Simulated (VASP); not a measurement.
# Fe (Pm-3m) in VASP: a series of runs, part 2 of 2

VASP 6.6.1.

**3. Single point, r2SCAN**

POSCAR

```
Fe
1.0
    2.2391755303      0.0000000000      0.0000000000
    0.0000000000      2.2391755303      0.0000000000
    0.0000000000      0.0000000000      2.2391755303
Fe
1
Direct
    0.0000000000      0.0000000000      0.0000000000
```

INCAR.step1

```
ALGO     = Normal         # electronic algorithm
EDIFF    = 1E-4           # SCF threshold, eV
ENCUT    = 520            # plane-wave cutoff, eV
GGA      = PE             # functional
ISMEAR   = -1             # smearing method
LASPH    = True           # aspherical terms in the spheres
LCHARG   = False          # write CHGCAR
LREAL    = False          # projectors in reciprocal space
LWAVE    = True           # write WAVECAR
NBANDS   = 10             # bands
NELM     = 100            # most SCF steps
PREC     = Accurate       # precision mode
SIGMA    = 0.1            # smearing width, eV
```

INCAR.step2

```
ALGO     = Normal         # electronic algorithm
EDIFF    = 1E-7           # SCF threshold, eV
ENCUT    = 520            # plane-wave cutoff, eV
ISIF     = 2              # what is computed and relaxed
ISMEAR   = -1             # smearing method
ISTART   = 1            
LASPH    = True           # aspherical terms in the spheres
LCHARG   = True           # write CHGCAR
LELF     = True           # ELF
LMIXTAU  = True         
LREAL    = False          # projectors in reciprocal space
LVHAR    = True         
LWAVE    = False          # write WAVECAR
METAGGA  = R2SCAN         # meta-GGA
NBANDS   = 10             # bands
NELM     = 100            # most SCF steps
PREC     = Accurate       # precision mode
SIGMA    = 0.1            # smearing width, eV
```

KPOINTS

```
k-points
0
Gamma
  7 7 7
```

Potentials or basis: VASP PAW PBE potentials, release 64 (Fe).

Launch:

```
$ cat potpaw_PBE.64/Fe/POTCAR > POTCAR
$ cp INCAR.step1 INCAR
$ mpirun -np 1 vasp_std > vasp.out
$ cp INCAR.step2 INCAR
$ mpirun -np 1 vasp_std > vasp.out
```

OUTCAR:

```text
EDIFF = 1E-7
   ENCUT = 520
   ISIF = 2
   ISMEAR = -1
   ISTART = 1
   LASPH = True
   LREAL = False
   METAGGA = R2SCAN
   NELM = 100
   PREC = Accurate

 ion  position               nearest neighbor table
   1  0.000  0.000  0.000-

  LATTYP: Found a simple cubic cell.
 ALAT       =     2.2391755303

  Lattice vectors:

 A1 = (   2.2391755303,   0.0000000000,   0.0000000000)
 A2 = (   0.0000000000,   2.2391755303,   0.0000000000)
 A3 = (   0.0000000000,   0.0000000000,   2.2391755303)

Analysis of symmetry for initial positions (statically):
=====================================================================
 Subroutine PRICEL returns:
 Original cell was already a primitive cell.

 Routine SETGRP: Setting up the symmetry group for a
 simple cubic supercell.

 Subroutine GETGRP returns: Found 48 space group operations
 (whereof 48 operations were pure point group operations)
 out of a pool of 48 trial point group operations.

The static configuration has the point symmetry O_h .

Analysis of symmetry for dynamics (positions and initial velocities):
=====================================================================
 Subroutine PRICEL returns:
 Original cell was already a primitive cell.

 Routine SETGRP: Setting up the symmetry group for a
 simple cubic supercell.

 Subroutine GETGRP returns: Found 48 space group operations
 (whereof 48 operations were pure point group operations)
 out of a pool of 48 trial point group operations.

The dynamic configuration has the point symmetry O_h .

 Subroutine INISYM returns: Found 48 space group operations
 (whereof 48 operations are pure point group operations),
 and found     1 'primitive' translations

----------------------------------------------------------------------------------------

                                     Primitive cell

  volume of cell :      11.2270

  direct lattice vectors                    reciprocal lattice vectors
     2.239175530  0.000000000  0.000000000     0.446592947  0.000000000  0.000000000
     0.000000000  2.239175530  0.000000000     0.000000000  0.446592947  0.000000000
     0.000000000  0.000000000  2.239175530     0.000000000  0.000000000  0.446592947

  length of vectors
     2.239175530  2.239175530  2.239175530     0.446592947  0.446592947  0.446592947

  position of ions in fractional coordinates (direct lattice)
     0.000000000  0.000000000  0.000000000

  ion indices of the primitive-cell ions
   primitive index   ion index
                 1           1

----------------------------------------------------------------------------------------

 KPOINTS: k-points

Automatic generation of k-mesh.
 Grid dimensions read from file:
 generate k-points for:    7    7    7

 Generating k-lattice:

  Cartesian coordinates                     Fractional coordinates (reciprocal lattice)
     0.063798992  0.000000000  0.000000000     0.142857143  0.000000000  0.000000000
     0.000000000  0.063798992  0.000000000     0.000000000  0.142857143  0.000000000
     0.000000000  0.000000000  0.063798992     0.000000000  0.000000000  0.142857143

  Length of vectors
     0.063798992  0.063798992  0.063798992

  Shift w.r.t. Gamma in fractional coordinates (k-lattice)
     0.000000000  0.000000000  0.000000000

 Subroutine IBZKPT returns following result:
 ===========================================

 Found     20 irreducible k-points:

 Following reciprocal coordinates:
            Coordinates               Weight
  0.000000  0.000000  0.000000      1.000000
  0.142857  0.000000  0.000000      6.000000
  0.285714  0.000000  0.000000      6.000000
  0.428571  0.000000  0.000000      6.000000
  0.142857  0.142857  0.000000     12.000000
  0.285714  0.142857  0.000000     24.000000
[... 12 lines left out ...]
  0.428571  0.428571  0.285714     24.000000
  0.428571  0.428571  0.428571      8.000000
   k-points           NKPTS =     20   k-points in BZ     NKDIM =     20   number of bands    NBANDS=     10
   number of dos      NEDOS =    301   number of ions     NIONS =      1
   total plane-waves  NPLWV =   5832
   dimension x,y,z NGX =    18 NGY =   18 NGZ =   18
   dimension x,y,z NGXF=    36 NGYF=   36 NGZF=   36
   ions per type =               1
   NGX,Y,Z   is equivalent  to a cutoff of  13.36, 13.36, 13.36 a.u.
   NGXF,Y,Z  is equivalent  to a cutoff of  26.73, 26.73, 26.73 a.u.
 SYSTEM =  unknown system
   PREC   = accura    normal or accurate (medium, high low for compatibility)
   ISTART =      1    job   : 0-new  1-cont  2-samecut
   ICHARG =      0    charge: 1-file 2-atom 10-const
   ISPIN  =      1    spin polarized calculation?
   LNONCOLLINEAR =      F non collinear calculations
   LSORBIT =      F    spin-orbit coupling
   LASPH  =      T    aspherical Exc in radial PAW
   ENCUT  =  520.0 eV  38.22 Ry    6.18 a.u.   4.16  4.16  4.16*2*pi/ulx,y,z
   NELM   =    100;   NELMIN=  2; NELMDL=  0     # of ELM steps
   EDIFF  = 0.1E-06   stopping-criterion for ELM
   LREAL  =      F    real-space projection
   EDIFFG = 0.1E-05   stopping-criterion for IOM
   NSW    =      0    number of steps for IOM
   IBRION =     -1    ionic relax: 0-MD 1-quasi-New 2-CG
   NFREE  =      0    steps in history (QN), initial steepest desc. (CG)
   ISIF   =      2    stress and relaxation
   ISYM   =      2    0-nonsym 1-usesym 2-fastsym
   POTIM  = 0.5000    time-step for ionic-motion
   TEBEG  =    0.0;   TEEND  =   0.0 temperature during run
   PSTRESS=    0.0 pullay stress
   NELECT =       8.0000    total number of electrons
   NUPDOWN=      -1.0000    fix difference up-down
   EMIN   =  10.00;   EMAX   =-10.00  energy-range for DOS
   EFERMI =   0.00;   METHOD = LEGACY
   ISMEAR =    -1;   SIGMA  =   0.10  broadening in eV -4-tet -1-fermi 0-gaus
   EFERMI_NEDOS =   21; number of points for ismear=-14 and -15
   IALGO  =     38    algorithm
   IMIX   =      4    mixing-type and parameters
     AMIX     =   0.40;   BMIX     =  1.00
     AMIX_MAG =   1.60;   BMIX_MAG =  1.00
  volume/ion in A,a.u.               =      11.23        75.76
  Fermi-wavevector in a.u.,A,eV,Ry     =   1.462233  2.763220 29.090976  2.138126
  Thomas-Fermi vector in A             =   2.578471
   LORBIT       =      0    0 simple, 1 ext, 2 COOP (PROOUT), +10 PAW based schemes
   METAGGA = R2SCAN    functional components
   LHFCALC =     F    Hartree Fock is set to
   AEXX    =    0.0000 exact exchange contribution
   IVDW    =     0    specifies the selected vdW correction
   LEPSILON=     F    determine dielectric tensor
   LRPA    =     F    only Hartree local field effects (RPA)
 non-spin polarized calculation
  energy-cutoff  :      520.00
  volume of cell :       11.23
 maximum number of plane-waves:       312
 NGX is ok and might be reduce to    18
   NGX =  9   NGY =  9   NGZ =  9

 number of electron       8.0000011 magnetization

 Free energy of the ion-electron system (eV)
  ---------------------------------------------------
  ext. energy  EPLUGINS =         0.00000000
  ---------------------------------------------------
  free energy    TOTEN  =       -12.64174293 eV

  energy without entropy =      -12.56292183  energy(sigma->0) =      -12.60233238

 E-fermi :   6.0978     XC(G=0): -14.1853

 val. band max:        5.9886709773   @ k =   0.4286   0.4286   0.2857
 cond. band min:       6.1138454410   @ k =   0.2857   0.0000   0.0000
 fundamental gap:      0.1251744637
 Fermi energy:         6.0978002653

 k-point     1 :       0.0000    0.0000    0.0000
  band No.  band energies     occupation
      1      -2.8232      2.00000
      2       1.8554      2.00000
      3       1.8554      2.00000
      4       7.2080      0.00003
      5       7.2080      0.00003
      6       7.2080      0.00003
      7      28.4969      0.00000
      8      28.4969      0.00000
      9      28.4969      0.00000
     10      32.3274      0.00000

 k-point     2 :       0.1429    0.0000    0.0000
  band No.  band energies     occupation
      1      -2.1297      2.00000
      2       1.9829      2.00000
      3       2.2798      2.00000
      4       6.8536      0.00104
      5       6.8536      0.00104
      6       7.2362      0.00002
      7      23.1620      0.00000
      8      29.4686      0.00000
      9      29.4686      0.00000
     10      32.2357      0.00000
[... 222 lines left out ...]
 k-point    20 :       0.4286    0.4286    0.4286
  band No.  band energies     occupation
      1       2.2933      2.00000
      2       2.6065      2.00000
      3       2.6065      2.00000
      4       7.8396      0.00000
      5       7.8396      0.00000
      6      17.2491      0.00000
      7      20.5285      0.00000
      8      20.7376      0.00000
      9      20.7376      0.00000
     10      26.6870      0.00000

------------------------ aborting loop because EDIFF is reached ----------------------------------------

  FORCE on cell =-STRESS in cart. coord.  units (eV):
  Direction    XX          YY          ZZ          XY          YZ          ZX
  --------------------------------------------------------------------------------------
  -------------------------------------------------------------------------------------
  Total        0.1021872      0.1021872      0.1021872      0.0000000      0.0000000      0.0000000
  in kB       14.5828524     14.5828524     14.5828524      0.0000000      0.0000000      0.0000000
  external PRESSURE =      14.5828524 kB  Pullay stress =       0.0000000 kB

 VOLUME and BASIS-vectors are now :
 -----------------------------------------------------------------------------
  energy-cutoff  :      520.00
  volume of cell :       11.23
      direct lattice vectors                 reciprocal lattice vectors
     2.239175530  0.000000000  0.000000000     0.446592947  0.000000000  0.000000000
     0.000000000  2.239175530  0.000000000     0.000000000  0.446592947  0.000000000
     0.000000000  0.000000000  2.239175530     0.000000000  0.000000000  0.446592947

 POSITION                                       TOTAL-FORCE (eV/Angst)
 -----------------------------------------------------------------------------------
      0.00000      0.00000      0.00000         0.000000      0.000000      0.000000
 -----------------------------------------------------------------------------------
    total drift:                                0.000000      0.000000     -0.000000

  FREE ENERGIE OF THE ION-ELECTRON SYSTEM (eV)
  ---------------------------------------------------
  free  energy   TOTEN  =       -12.6417429340 eV

  energy  without entropy=      -12.5629218258  energy(sigma->0) =      -12.60233238
```

It took 30 s on 1 thread of AMD EPYC 7R13, shared host; peak memory 0.09 GiB.

What came out:

| Item | Value |
| --- | --- |
| Free energy | -12.6417 eV |
| Pressure | 1.5 GPa |
| Band gap on the k mesh | zero (band 4 reaches 7.84 eV, above the bottom of band 5 at 5.48 eV) |

Caveat: the k points lie up to 0.40 Å⁻¹ apart; the PAW data sets were made with another functional, which shifts forces and pressure a little; the run has no spin polarisation. Spin polarisation is off, so any magnetic state and its effect on volume and gap are missing.

**4. Single point, r2SCAN0**

POSCAR is that of step 3.

INCAR.step1

```
SYSTEM = Fe
PREC     = Accurate       ! precision mode
ENCUT    = 520            ! plane-wave cutoff, eV
EDIFF    = 1E-5           ! SCF threshold, eV
ISMEAR   = -1             ! smearing method
SIGMA    = 0.1            ! smearing width, eV
LREAL    = .FALSE.        ! projectors in reciprocal space
LASPH    = .TRUE.         ! aspherical terms in the spheres
NELM     = 80             ! most SCF steps
ALGO     = Normal         ! electronic algorithm
ISIF     = 2              ! what is computed and relaxed
LWAVE    = .TRUE.         ! write WAVECAR
LCHARG   = .FALSE.        ! write CHGCAR
NBANDS   = 10             ! bands
GGA      = PE             ! functional
```

INCAR.step2

```
SYSTEM = Fe
PREC     = Accurate       ! precision mode
ENCUT    = 520            ! plane-wave cutoff, eV
EDIFF    = 1E-6           ! SCF threshold, eV
ISMEAR   = -1             ! smearing method
SIGMA    = 0.1            ! smearing width, eV
LREAL    = .FALSE.        ! projectors in reciprocal space
LASPH    = .TRUE.         ! aspherical terms in the spheres
NELM     = 80             ! most SCF steps
ALGO     = Normal         ! electronic algorithm
ISIF     = 2              ! what is computed and relaxed
LWAVE    = .FALSE.        ! write WAVECAR
LCHARG   = .FALSE.        ! write CHGCAR
METAGGA  = R2SCAN         ! meta-GGA
LHFCALC  = .TRUE.         ! exact exchange
AEXX     = 0.25           ! exact-exchange fraction
LMIXTAU  = .TRUE.       
PRECFOCK = Normal       
NBANDS   = 10             ! bands
ISTART   = 1
```

KPOINTS

```
regular mesh
0
G
  7 7 7
  0 0 0
```

Launch:

```
$ cat potpaw_PBE.64/Fe/POTCAR > POTCAR
$ cp INCAR.step1 INCAR
$ mpirun -np 1 vasp_std > vasp.out
$ cp INCAR.step2 INCAR
$ mpirun -np 1 vasp_std > vasp.out
```

Run time: 21 min. Hardware: 1 thread of AMD EPYC 7R13, shared host; peak memory 0.1 GiB.

It converged, with:

```yaml
Free_energy: -13.8454 eV
Pressure: -11.8 GPa
Band_gap_on_the_k_mesh: zero (band 4 reaches 8.00 eV, above the bottom of band 5 at 4.37 eV)
```

Levels at points of the mesh, in eV from the Fermi level:
```
           k point  band 1  band 2  band 3  band 4  band 5  band 6  band 7  band 8
(0.00, 0.00, 0.00)  -10.35   -6.10   -6.10    2.03    2.03    2.03   23.76   23.76
```

Caveat: the k points lie up to 0.40 Å⁻¹ apart; the PAW data sets were made with another functional, which shifts forces and pressure a little; the run has no spin polarisation. Spin polarisation is off, so any magnetic state and its effect on volume and gap are missing.

**5. The runs side by side**

| level | spin | k mesh | grid for exact exchange (PRECFOCK) | gap on the mesh (eV) | pressure (GPa) |
| --- | --- | --- | --- | --- | --- |
| r2SCAN | non-collinear, zero start, SOC | 14 × 14 × 14 | - | - | 0.6 |
| r2SCAN | off | 7 × 7 × 7 | - | none | 1.5 |
| r2SCAN0 | off | 7 × 7 × 7 | Normal | none | -11.8 |

Alike in all rows: task single point; potentials or basis VASP PAW PBE potentials, release 64 (Fe); cell as given; cutoff (eV) 520; smearing fermi-dirac 0.1 eV.

Caveats: some runs use coarse meshes; the PAW data sets were made with another functional, which shifts forces and pressure a little.

Absolute energies hang on the potentials; compare differences alone.
